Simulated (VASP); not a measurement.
# SrTa2As4: single point with r2SCAN+rVV10

Crystal: SrTa2As4.

```xyz
7
Lattice="-3.8989 3.8989 3.2436 3.8989 -3.8989 3.2436 3.8989 3.8989 -3.2436" Properties=species:S:1:pos:R:3 pbc="T T T"
Sr    0.0000    0.0000    0.0000
Ta    3.8989    0.0000    0.0000
Ta    0.0000    3.8989    0.0000
As    5.2289   -1.3300    1.6218
As   -1.3300    2.5689    1.6218
As    1.3300    5.2289    1.6218
As    2.5689    1.3300    1.6218
```

* Program: VASP 6.6.1
* Task: single point
* Functional: r2SCAN
* Dispersion: rVV10
* Potentials or basis: VASP PAW PBE potentials, release 64 (Sr_sv, Ta_pv, As)
* Cutoff: 520 eV
* k mesh: 6 × 6 × 6
* Occupations: fermi-dirac, width 0.03 eV
* Spin: no spin polarisation

```yaml
Pressure: 0.3 GPa
Largest_force: 0.040 eV/Å
Band_gap_on_the_k_mesh: zero (bands 26 and 27 overlap by 0.23 eV)
```

Forces on the atoms (eV/Å):
```
Sr   0.000  0.000  0.000
Ta   0.000  0.000  0.000
Ta   0.000  0.000  0.000
As   0.029 -0.029  0.000
As  -0.029 -0.029  0.000
As   0.029  0.029  0.000
As  -0.029  0.029  0.000
```

Levels at points of the mesh, in eV from the Fermi level:
```csv
k point,band 24,band 25,band 26,band 27,band 28,band 29
"(0.00, 0.00, 0.00)",-1.28,-1.28,-0.86,0.13,1.33,1.33
"(0.50, 0.00, 0.00)",-1.25,-1.22,-0.89,0.84,0.87,1.87
"(0.50, 0.50, 0.00)",-1.09,-0.86,-0.58,-0.16,0.57,1.47
"(0.50, 0.50, 0.50)",-0.48,-0.06,-0.06,0.31,0.63,0.93
```

Wall time 14 min on 1 thread of AMD EPYC 9R14 (Zen 4), on a shared host, peak memory 0.85 GiB.

Caveat: the PAW data sets were made with another functional, which shifts forces and pressure a little; spin-orbit coupling is left out, which moves the levels of the heavy elements.
